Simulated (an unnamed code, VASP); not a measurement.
**One calculation of Nb, two programs**

```
CELL_PARAMETERS angstrom
-1.46151 1.46151 2.22347
1.46151 -1.46151 2.22347
1.46151 1.46151 -2.22347
ATOMIC_POSITIONS crystal
Nb 0.00000 0.00000 0.00000
```

Alike in both runs: task single point; functional r2SCAN; k mesh 8 × 8 × 8; occupations gaussian, width 0.1 eV; no spin polarisation.

|  | VASP | unnamed code |
| --- | --- | --- |
| version | VASP 6.6.1 | unnamed code |
| potentials or method | VASP PAW PBE potentials, release 64 (Nb_sv) | scalar-relativistic, plane waves, PAW |
| plane-wave cutoff (eV) | 520 | 500 |
| valence electrons in the cell | 13 | 13 |

```tsv
	VASP	unnamed code	unnamed code less VASP
gap on the k mesh at the Fermi level (eV)	none	none	-
pressure (GPa)	-3.8	-3.6	+0.19
traceless stress, the component that is largest in VASP (GPa)	8.87	8.92	+0.050
```

VASP's potentials were made for PBE, not for r2SCAN. A gap of «none» marks a metal or a gap that the smearing closes. With one functional, cell and mesh, what is left measures potentials, basis and numerics.

The k mesh is coarse, so the values compare programs but aren't converged.
